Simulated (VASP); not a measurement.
Crystal: K3Ge.

```
CELL_PARAMETERS angstrom
0.00000 4.31101 4.31101
4.31101 0.00000 4.31101
4.31101 4.31101 0.00000
ATOMIC_POSITIONS crystal
Ge 0.00000 0.00000 0.00000
K 0.50000 0.50000 0.50000
K 0.75000 0.75000 0.75000
K 0.25000 0.25000 0.25000
```

- Program: VASP 6.6.1
- Task: relaxation of cell and atoms
- Functional: PBEsol
- Dispersion: D4
- Potentials or basis: VASP PAW PBE potentials, release 64 (Ge_d, K_sv)
- Cutoff: 600 eV
- k mesh: 6 × 6 × 6
- Occupations: fermi-dirac, width 0.05 eV
- Spin: no spin polarisation

At the start: pressure -0.7 GPa; volume 40.06 Å³/atom.

Question: How do energy, volume and symmetry change on relaxing?

Answer: Over 4 steps the energy falls by 8.1 meV/atom and the volume is 36.76 Å³/atom (-8.2 %); space group Fm-3m (No. 225, to 0.1 Å) before and after.

The path:
```csv
step,energy change (eV),largest force (eV/Å),pressure (GPa),volume (Å³)
1,0.0000,0.0000,-0.73,160.24
2,-0.0168,0.0000,-0.53,156.01
3,-0.0312,0.0000,-0.17,149.69
4,-0.0326,0.0000,0.00,147.02
```

Final structure:
```
Ge K
1.0
     0.00000    4.18907    4.18907
     4.18907    0.00000    4.18907
     4.18907    4.18907    0.00000
Ge K
1 3
Cartesian
  8.3781 4.1891 4.1891
  4.1891 4.1891 4.1891
  6.2836 6.2836 6.2836
  2.0945 2.0945 2.0945
```

Caveat: the PAW data sets were made with another functional, which shifts forces and pressure a little.

The PBEsol+D4 cell relaxation behind this (4 atoms in its input) took 8 min of wall time on one MPI rank of Intel Xeon Platinum 8175M (Skylake/Cascade Lake). The command was `mpirun -np 1 vasp_std > vasp.out`. The host was shared with other jobs.
